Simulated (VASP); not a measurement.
Runs of VASP 6.6.1 on HfO2. The structure is that of space group Fm-3m (No. 225), or close to it. The cells are those of the table. 

```tsv
cell	gap on the mesh (eV)	pressure (GPa)
a = 3.762 Å, angles 60.0°, 3 atoms	3.86	-32.7
a = 3.472 Å, angles 60.0°, 3 atoms	4.58	(c)
a = 3.545, b = 3.545, c = 3.472 Å, angles 60.7, 60.7, 58.6°, 3 atoms	4.05	(a)
a = 3.328 Å, angles 60.0°, 3 atoms	(b)	85.5
```

Alike in all rows: task single point; level r2SCAN; potentials or basis VASP PAW PBE potentials, release 64 (Hf_pv, O); no spin polarisation; k mesh 8 × 8 × 8; cutoff (eV) 660; smearing gaussian 0.05 eV.

Question: Estimate the missing entries.

Answer: (a) 9.7; (b) 4.92; (c) 23.8.

Caveats: the PAW data sets were made with another functional, which shifts forces and pressure a little; spin-orbit coupling is left out, which moves the levels of the heavy elements; the cell stands under pressure (at least some runs); the cell stands under tension (at least some runs); the stress differs along the axes, from -5 to 17 GPa (at least some runs).

A k mesh can miss the band edges, and the runs leave out spin-orbit coupling on Hf.

Cost: 4 timed runs behind this (r2SCAN single point; inputs of 3 atoms) needed 63 s to 2.3 min of wall time each, on one MPI rank of Intel Xeon (Emerald Rapids) or Intel Xeon Platinum 8259CL (Skylake/Cascade Lake). Launch command: `mpirun -np 1 vasp_std > vasp.out`. The hosts were shared, so the times are rough.
